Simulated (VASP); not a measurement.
# AgB2 (P6/mmm) in VASP: further runs

AgB2 is run at these levels: PBEsol; tasks: relaxation of cell and atoms.

All numbers are computed with VASP 6.6.1; they aren't measurements. Logs are shortened: lines on timing, memory, paths and dates and some standing lists are left out, and cuts for length are marked.

## Step 1: The cell of the first run

Symmetry: P6/mmm, No. 191, hexagonal system. The conventional cell has a = 3.000 Å, b = 3.000 Å, c = 3.240 Å, α = 90.00°, β = 90.00°, γ = 120.00°. Within 3.1 Å of Ag (site symmetry 6/mmm) lie 12 B at 2.37 Å and 6 Ag at 3.00 Å. B (site symmetry -6m2) has 3 B at 1.73 Å and 6 Ag at 2.37 Å within 2.4 Å.

## Step 2: Relaxation of cell and atoms, PBEsol, target pressure 20 GPa, at which the enthalpy is minimised

INCAR reads:

```
SYSTEM = AgB2
PREC = Accurate
ENCUT = 600
EDIFF = 1E-6
ISMEAR = -1
SIGMA = 0.05
LREAL = .False.
LASPH = .True.
NELM = 100
ALGO = Normal
ISIF = 3
LWAVE = .False.
LCHARG = .False.
GGA = PS
IBRION = 2
NSW = 60
EDIFFG = -0.01
PSTRESS = 200.0
```

KPOINTS reads:

```
regular mesh
0
Gamma
  10 10 8
  0 0 0
```

POSCAR reads:

```
AgB2
1.0
    3.0000000000      0.0000000000      0.0000000000
   -1.5000000000      2.5980762114      0.0000000000
    0.0000000000      0.0000000000      3.2400000000
Ag B
1 2
Direct
    0.0000000000      0.0000000000      0.0000000000
    0.6666666667      0.3333333333      0.5000000000
    0.3333333333      0.6666666667      0.5000000000
```

Potentials or basis: VASP PAW PBE potentials, release 64 (Ag, B).

Started as:

```bash
cat potpaw_PBE.64/Ag/POTCAR potpaw_PBE.64/B/POTCAR > POTCAR
mpirun -np 1 vasp_std > vasp.out
```

OUTCAR:

```text
SYSTEM = AgB2
   PREC = Accurate
   ENCUT = 600
   EDIFF = 1E-6
   ISMEAR = -1
   LREAL = .False.
   LASPH = .True.
   NELM = 100
   ISIF = 3
   GGA = PS
   IBRION = 2
   NSW = 60
   EDIFFG = -0.01
   PSTRESS = 200.0

 ion  position               nearest neighbor table
   1  0.000  0.000  0.000-   2 2.37   3 2.37   2 2.37   3 2.37   2 2.37   2 2.37   3 2.37   3 2.37
                             2 2.37   2 2.37   3 2.37   3 2.37
   2  0.667  0.333  0.500-   3 1.73   3 1.73   3 1.73   1 2.37   1 2.37   1 2.37   1 2.37   1 2.37
                             1 2.37
   3  0.333  0.667  0.500-   2 1.73   2 1.73   2 1.73   1 2.37   1 2.37   1 2.37   1 2.37   1 2.37
                             1 2.37

  LATTYP: Found a hexagonal cell.
 ALAT       =     3.0000000000
 C/A-ratio  =     1.0800000000

  Lattice vectors:

 A1 = (   3.0000000000,   0.0000000000,   0.0000000000)
 A2 = (  -1.5000000000,   2.5980762114,   0.0000000000)
 A3 = (   0.0000000000,   0.0000000000,   3.2400000000)

Analysis of symmetry for initial positions (statically):
=====================================================================
 Subroutine PRICEL returns:
 Original cell was already a primitive cell.

 Routine SETGRP: Setting up the symmetry group for a
 hexagonal supercell.

 Subroutine GETGRP returns: Found 24 space group operations
 (whereof 24 operations were pure point group operations)
 out of a pool of 24 trial point group operations.

The static configuration has the point symmetry D_6h.

Analysis of symmetry for dynamics (positions and initial velocities):
=====================================================================
 Subroutine PRICEL returns:
 Original cell was already a primitive cell.

 Routine SETGRP: Setting up the symmetry group for a
 hexagonal supercell.

 Subroutine GETGRP returns: Found 24 space group operations
 (whereof 24 operations were pure point group operations)
 out of a pool of 24 trial point group operations.

The dynamic configuration has the point symmetry D_6h.

 Subroutine INISYM returns: Found 24 space group operations
 (whereof 24 operations are pure point group operations),
 and found     1 'primitive' translations

----------------------------------------------------------------------------------------

                                     Primitive cell

  volume of cell :      25.2533

  direct lattice vectors                    reciprocal lattice vectors
     3.000000000  0.000000000  0.000000000     0.333333333  0.192450090  0.000000000
    -1.500000000  2.598076211  0.000000000     0.000000000  0.384900179  0.000000000
     0.000000000  0.000000000  3.240000000     0.000000000  0.000000000  0.308641975

  length of vectors
     3.000000000  3.000000000  3.240000000     0.384900179  0.384900179  0.308641975

  position of ions in fractional coordinates (direct lattice)
     0.000000000  0.000000000  0.000000000
     0.666666667  0.333333333  0.500000000
     0.333333333  0.666666667  0.500000000

  ion indices of the primitive-cell ions
   primitive index   ion index
                 1           1
                 2           2
                 3           3

----------------------------------------------------------------------------------------

 KPOINTS: regular mesh

Automatic generation of k-mesh.
 Grid dimensions read from file:
 generate k-points for:   10   10    8

 Generating k-lattice:

  Cartesian coordinates                     Fractional coordinates (reciprocal lattice)
     0.033333333  0.019245009  0.000000000     0.100000000  0.000000000  0.000000000
     0.000000000  0.038490018  0.000000000     0.000000000  0.100000000  0.000000000
     0.000000000  0.000000000  0.038580247     0.000000000  0.000000000  0.125000000

  Length of vectors
     0.038490018  0.038490018  0.038580247

  Shift w.r.t. Gamma in fractional coordinates (k-lattice)
     0.000000000  0.000000000  0.000000000

 Subroutine IBZKPT returns following result:
 ===========================================

 Found     70 irreducible k-points:

 Following reciprocal coordinates:
            Coordinates               Weight
  0.000000  0.000000  0.000000      1.000000
  0.100000 -0.000000  0.000000      6.000000
  0.200000 -0.000000  0.000000      6.000000
  0.300000 -0.000000  0.000000      6.000000
  0.400000 -0.000000  0.000000      6.000000
  0.500000 -0.000000  0.000000      3.000000
[... 16 lines left out ...]
  0.300000  0.100000  0.125000     24.000000
  0.400000  0.100000  0.125000     24.000000
 [... further k-points ...]
   k-points           NKPTS =     70   k-points in BZ     NKDIM =     70   number of bands    NBANDS=     12
   number of dos      NEDOS =    301   number of ions     NIONS =      3
   total plane-waves  NPLWV =  16128
   dimension x,y,z NGX =    24 NGY =   24 NGZ =   28
   dimension x,y,z NGXF=    48 NGYF=   48 NGZF=   56
   ions per type =               1   2
   NGX,Y,Z   is equivalent  to a cutoff of  13.30, 13.30, 14.37 a.u.
   NGXF,Y,Z  is equivalent  to a cutoff of  26.60, 26.60, 28.73 a.u.
 SYSTEM =  AgB2
   PREC   = accura    normal or accurate (medium, high low for compatibility)
   ISTART =      0    job   : 0-new  1-cont  2-samecut
   ICHARG =      2    charge: 1-file 2-atom 10-const
   ISPIN  =      1    spin polarized calculation?
   LNONCOLLINEAR =      F non collinear calculations
   LSORBIT =      F    spin-orbit coupling
   LASPH  =      T    aspherical Exc in radial PAW
   ENCUT  =  600.0 eV  44.10 Ry    6.64 a.u.   5.99  5.99  6.47*2*pi/ulx,y,z
   NELM   =    100;   NELMIN=  2; NELMDL= -5     # of ELM steps
   EDIFF  = 0.1E-05   stopping-criterion for ELM
   LREAL  =      F    real-space projection
   EDIFFG = -.1E-01   stopping-criterion for IOM
   NSW    =     60    number of steps for IOM
   IBRION =      2    ionic relax: 0-MD 1-quasi-New 2-CG
   NFREE  =      1    steps in history (QN), initial steepest desc. (CG)
   ISIF   =      3    stress and relaxation
   ISYM   =      2    0-nonsym 1-usesym 2-fastsym
   POTIM  = 0.5000    time-step for ionic-motion
   TEBEG  =    0.0;   TEEND  =   0.0 temperature during run
   PSTRESS=  200.0 pullay stress
   NELECT =      17.0000    total number of electrons
   NUPDOWN=      -1.0000    fix difference up-down
   EMIN   =  10.00;   EMAX   =-10.00  energy-range for DOS
   EFERMI =   0.00;   METHOD = LEGACY
   ISMEAR =    -1;   SIGMA  =   0.05  broadening in eV -4-tet -1-fermi 0-gaus
   EFERMI_NEDOS =   21; number of points for ismear=-14 and -15
   IALGO  =     38    algorithm
   IMIX   =      4    mixing-type and parameters
     AMIX     =   0.40;   BMIX     =  1.00
     AMIX_MAG =   1.60;   BMIX_MAG =  1.00
  volume/ion in A,a.u.               =       8.42        56.81
  Fermi-wavevector in a.u.,A,eV,Ry     =   1.434779  2.711340 28.008838  2.058591
  Thomas-Fermi vector in A             =   2.554150
   LORBIT       =      0    0 simple, 1 ext, 2 COOP (PROOUT), +10 PAW based schemes
   GGA     = PS    functional components
   LHFCALC =     F    Hartree Fock is set to
   AEXX    =    0.0000 exact exchange contribution
   IVDW    =     0    specifies the selected vdW correction
   LEPSILON=     F    determine dielectric tensor
   LRPA    =     F    only Hartree local field effects (RPA)
 conjugate gradient relaxation of ions
 non-spin polarized calculation
  energy-cutoff  :      600.00
  volume of cell :       25.25
 maximum number of plane-waves:       862
 NGX is ok and might be reduce to    24

--------------------------------------- Ionic step        1  -------------------------------------------

 number of electron      16.9999998 magnetization

 Free energy of the ion-electron system (eV)
  ---------------------------------------------------
  ext. energy  EPLUGINS =         0.00000000
  ---------------------------------------------------
  free energy    TOTEN  =       -14.81831218 eV

  energy without entropy =      -14.80575011  energy(sigma->0) =      -14.81203114

 E-fermi :  10.6528     XC(G=0): -13.4255

 val. band max:       10.6390358006   @ k =   0.3000   0.1000   0.5000
 cond. band min:      10.6591698878   @ k =   0.2000  -0.0000   0.3750
 fundamental gap:      0.0201340872
 Fermi energy:        10.6528023758

 k-point     1 :       0.0000    0.0000    0.0000
  band No.  band energies     occupation
      1      -3.7788      2.00000
      2       3.4519      2.00000
      3       3.9916      2.00000
      4       3.9916      2.00000
      5       5.5603      2.00000
      6       5.5603      2.00000
      7       7.3634      2.00000
      8      11.7413      0.00000
      9      11.7413      0.00000
     10      16.2007      0.00000
     11      16.2007      0.00000
     12      16.3116      0.00000
[... 453 lines left out ...]
  FREE ENERGIE OF THE ION-ELECTRON SYSTEM (eV)
  ---------------------------------------------------
  free  energy   TOTEN  =       -15.4916083458 eV

  energy  without entropy=      -15.4819739696  energy(sigma->0) =      -15.48679116

  enthalpy is  TOTEN    =       -11.9638359325 eV   P V=        3.5277724133

[... ionic steps 4 to 7 ...]

--------------------------------------- Ionic step        8  -------------------------------------------

 number of electron      17.0000000 magnetization

------------------------ aborting loop because EDIFF is reached ----------------------------------------

  FORCE on cell =-STRESS in cart. coord.  units (eV):
  Direction    XX          YY          ZZ          XY          YZ          ZX
  --------------------------------------------------------------------------------------
  -------------------------------------------------------------------------------------
  Total        3.2886230      3.2886230      3.1684694      0.0000000     -0.0000000      0.0000000
  in kB      187.0405338    187.0405338    180.2067896      0.0000000     -0.0000000      0.0000000
  external PRESSURE =     -15.2373810 kB  Pullay stress =     200.0000000 kB
[... 63 lines left out ...]
  enthalpy is  TOTEN    =       -12.1661074058 eV   P V=        3.4925586248

--------------------------------------- Ionic step       10  -------------------------------------------

 number of electron      17.0000000 magnetization

 Free energy of the ion-electron system (eV)
  ---------------------------------------------------
  ext. energy  EPLUGINS =         0.00000000
  ---------------------------------------------------
  free energy    TOTEN  =       -15.65911998 eV

  energy without entropy =      -15.65085346  energy(sigma->0) =      -15.65498672

 E-fermi :   8.7572     XC(G=0): -12.8537

 val. band max:        8.7181095334   @ k =   0.1000   0.1000   0.1250
 cond. band min:       8.8177452001   @ k =   0.4000   0.1000   0.2500
 fundamental gap:      0.0996356666
 Fermi energy:         8.7571809063

 k-point     1 :       0.0000    0.0000    0.0000
  band No.  band energies     occupation
      1      -4.4615      2.00000
      2       2.3117      2.00000
      3       3.3209      2.00000
      4       3.3209      2.00000
      5       4.4976      2.00000
      6       4.4976      2.00000
      7       4.5446      2.00000
      8      10.0854      0.00000
      9      10.0854      0.00000
     10      11.2357      0.00000
     11      16.1753      0.00000
     12      16.1753      0.00000
[... 375 lines left out ...]
  FREE ENERGIE OF THE ION-ELECTRON SYSTEM (eV)
  ---------------------------------------------------
  free  energy   TOTEN  =       -15.6591199754 eV

  energy  without entropy=      -15.6508534610  energy(sigma->0) =      -15.65498672

  enthalpy is  TOTEN    =       -12.1661069997 eV   P V=        3.4930129757

 reached required accuracy - stopping structural energy minimisation
```

It took 89 s on 1 thread of Intel Xeon 8481C, shared host; peak memory 0.17 GiB.

What came out:

| Quantity | Value |
| --- | --- |
| Free energy | -15.6591 eV |
| Relaxed volume | 9.33 Å³/atom |
| Relaxed cell | a = 2.931 Å, b = 2.931 Å, c = 3.762 Å, α = 90.00°, β = 90.00°, γ = 120.00° |
| Space group after relaxing (to 0.1 Å) | P6/mmm (No. 191) |
| Energy change on relaxing (the run minimises the enthalpy) | -280.3 meV/atom |
| Ionic steps | 10 |
| Pressure after relaxing | 20.1 GPa |
| Band gap on the k mesh | zero (an odd number of electrons rules out a gap without spin polarisation) |

The path:
```
step  energy change (eV)  largest force (eV/Å)  pressure (GPa)  volume (Å³)
   1              0.0000                0.0000           46.78        25.25
   2             -0.8322                0.0000           -2.50        30.70
   3             -0.6733                0.0000           13.79        28.26
   4             -0.8097                0.0000           17.93        28.01
   5             -0.8031                0.0000           23.01        27.72
   6             -0.8182                0.0000           21.41        27.81
   7             -0.8167                0.0000           21.62        27.80
   8             -0.8632                0.0000           18.48        28.17
   9             -0.8404                0.0000           20.10        27.98
  10             -0.8408                0.0000           20.06        27.98
```

Final structure:
```cif
data_structure
_symmetry_space_group_name_H-M 'P 1'
_symmetry_Int_Tables_number 1
_cell_length_a 2.9308
_cell_length_b 2.9308
_cell_length_c 3.7615
_cell_angle_alpha 90.000
_cell_angle_beta 90.000
_cell_angle_gamma 120.000
_cell_volume 27.98
loop_
_atom_site_label
_atom_site_type_symbol
_atom_site_fract_x
_atom_site_fract_y
_atom_site_fract_z
_atom_site_occupancy
Ag1 Ag 0.00000 0.00000 0.00000 1
B1 B 0.66667 0.33333 0.50000 1
B2 B 0.33333 0.66667 0.50000 1
```

Levels at points of the mesh, in eV from the Fermi level:
```
           k point  band 5  band 6  band 7  band 8  band 9  band 10  band 11  band 12
(0.00, 0.00, 0.00)   -4.26   -4.26   -4.21    1.33    1.33     2.48     7.42     7.42
(0.50, 0.00, 0.00)   -4.60   -3.58   -2.67   -2.16    2.43     3.51     4.39     6.78
(0.00, 0.00, 0.50)   -5.19   -4.50   -4.50    0.80    0.80     8.90     9.18     9.18
(0.50, 0.00, 0.50)   -4.33   -3.57   -3.40   -2.23   -0.13     1.38     6.55    10.29
```

Caveat: the cell is relaxed towards a set pressure, so the run minimises the enthalpy, not the energy; a cell axis changed by over 15 % at a fixed basis, so the end point is rough; the PAW data sets were made with another functional, which shifts forces and pressure a little; an odd number of electrons without spin polarisation forces a metal; a magnetic or distorted state may lie lower. Zero-point motion and thermal expansion aren't in these numbers.

(Continued in part 2 of 2.)

The gap in the log of VASP goes by the Fermi energy; the results here count the filled bands.